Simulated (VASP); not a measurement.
Wanted: the native input for a VASP 6.6.1 run.

```
Task                   : relaxation of cell and atoms
Functional             : PBE
Potentials or basis    : VASP PAW PBE potentials, release 64 (Zr_sv, Ti_sv, B)
Cutoff                 : 500 eV
k mesh                 : 5 × 5 × 3
Occupations            : gaussian, width 0.2 eV
Spin                   : no spin polarisation
Dipole correction      : no
Further INCAR settings : ALGO = Normal; EDIFF = 1e-07; IBRION = 2; EDIFFG = -0.08; NSW = 36; ISIF = 3
```

The structure of ZrTi2B3 lies in POSCAR:

```
ZrTi2B3
1.0
    3.8602408800      0.0000000000      0.0000000000
   -1.9301204400      3.3430666600      0.0000000000
    0.0000000000      0.0000000000      6.3992168100
Zr Ti B
1 2 3
Direct
    0.0000000000      0.0000000000      0.5000000000
    0.3333333300      0.6666666700      0.5000000000
    0.6666666700      0.3333333300      0.5000000000
    0.0000000000      0.0000000000      0.8074495300
    0.0000000000      0.0000000000      0.1925504700
    0.0000000000      0.0000000000      0.0000000000
```

The cell was generated, and may not be a known phase.

The input as run:

INCAR

```
SYSTEM = ZrTi2B3
  ALGO = Normal
  EDIFF = 1E-7
  EDIFFG = -0.08
  ENCUT = 500
  GGA = PE
  GGA_COMPAT = .FALSE.
  IBRION = 2
  ISIF = 3
  ISMEAR = 0
  LASPH = .TRUE.
  LCHARG = .FALSE.
  LREAL = .FALSE.
  LWAVE = .FALSE.
  NELM = 120
  NELMIN = 4
  NSW = 36
  PREC = Accurate
  SIGMA = 0.2
```

KPOINTS

```
k-points
0
G
  5 5 3
  0 0 0
```

Potentials or basis: VASP PAW PBE potentials, release 64 (Zr_sv, Ti_sv, B).

Launch:

```bash
$ cat potpaw_PBE.64/Zr_sv/POTCAR potpaw_PBE.64/Ti_sv/POTCAR potpaw_PBE.64/B/POTCAR > POTCAR
$ mpirun -np 1 vasp_std > vasp.out
```

Results of the run:

```
Relaxed volume                        : 25.13 Å³/atom
Relaxed cell                          : a = 4.770 Å, b = 4.770 Å, c = 7.651 Å, α = 90.00°, β = 90.00°, γ = 120.00°
Space group after relaxing (to 0.1 Å) : P6/mmm (No. 191)
Energy gained by relaxing             : 2054.0 meV/atom
Ionic steps                           : 17
Pressure after relaxing               : -0.2 GPa
Largest force after relaxing          : 0.010 eV/Å
Band gap on the k mesh                : zero (an odd number of electrons rules out a gap without spin polarisation)
```

Caveat: the k points lie up to 0.30 Å⁻¹ apart in the final cell, too coarse for converged energies and pressures of a metal; the volume moved by over 15 % at a fixed basis, so the end points are rough; an odd number of electrons without spin polarisation forces a metal; a magnetic or distorted state may lie lower.

Run time: 11 min on 1 thread of Intel Xeon 8481C, with other jobs on the host, peak memory 0.2 GiB.
